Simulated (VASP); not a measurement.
Al3InAs4: single point with PBEsol

Crystal: Al3InAs4.

```
CELL_PARAMETERS angstrom
0.00000 2.94083 -2.88628
-2.94111 -5.88088 -2.88551
-5.88190 2.94020 2.88566
ATOMIC_POSITIONS crystal
In 0.74951 0.49885 0.24921
Al 0.99827 0.99611 0.99537
Al 0.24984 0.50003 0.75024
Al 0.50220 0.00460 0.50475
As 0.31897 0.63782 0.45504
As 0.55242 0.10487 0.18406
As 0.81387 0.62788 0.92284
As 0.06492 0.12983 0.68849
```

This cell differs from its parent crystal: strained cell.

```yaml
Program: VASP 6.6.1
Task: single point
Functional: PBEsol
Potentials_or_basis: VASP PAW PBE potentials, release 64 (In_d, Al, As)
Cutoff: 500 eV
k_mesh: 8 × 4 × 4
Occupations: gaussian, width 0.02 eV
Spin: no spin polarisation
Dipole_correction: no
Further_INCAR_settings: ALGO = Normal; EDIFF = 1e-06; NBANDS = 31
```

The pressure is -2.2 GPa and the largest force is 0.011 eV/Å. The band gap on the k mesh is 0.90 eV.

Forces in eV/Å, atoms in the order of the input:
```
In   0.000  0.000  0.000
Al  -0.001 -0.002 -0.002
Al   0.000  0.002  0.003
Al  -0.002 -0.002 -0.002
As   0.011  0.000 -0.001
As  -0.003 -0.003 -0.003
As  -0.003  0.005  0.005
As   0.000  0.000  0.000
```

Stress tensor (GPa, compression positive):
```
-2.45  0.00  0.00
 0.00 -2.46  0.00
 0.00  0.00 -1.59
```

Levels at points of the mesh, in eV from the valence-band top:
```tsv
k point	band 17	band 18	band 19	band 20	band 21	band 22	band 23	band 24	band 25	band 26
(0.00, 0.00, 0.00)	-1.04	-0.89	-0.19	-0.13	0.00	0.90	1.46	2.15	2.51	3.93
(0.50, 0.00, 0.00)	-2.56	-2.25	-2.20	-1.51	-1.33	2.80	2.91	3.13	3.23	3.98
(0.00, 0.50, 0.00)	-0.96	-0.85	-0.75	-0.48	-0.25	1.24	1.55	1.79	1.97	2.14
(0.50, 0.50, 0.00)	-2.56	-2.31	-2.25	-1.50	-1.34	2.73	2.82	3.27	3.34	4.03
(0.00, 0.00, 0.50)	-1.42	-1.12	-1.04	-0.94	-0.64	2.34	2.59	2.76	2.96	3.48
(0.50, 0.00, 0.50)	-2.18	-1.89	-1.63	-1.02	-0.85	1.27	1.45	1.95	2.05	2.54
(0.00, 0.50, 0.50)	-1.83	-1.59	-1.58	-0.78	-0.33	2.12	2.27	2.60	2.71	3.24
(0.50, 0.50, 0.50)	-2.29	-1.79	-1.53	-0.98	-0.89	1.20	1.44	1.83	2.15	2.61
```

Wall time 7.4 min on 1 thread of Oxide Virtual Turin-like Processor, on a shared host, peak memory 0.49 GiB.

Caveat: the cell differs from its parent crystal (strained cell); the PAW data sets were made with another functional, which shifts forces and pressure a little; spin-orbit coupling is left out, which moves the levels of the heavy elements. A k mesh can miss the band edges.
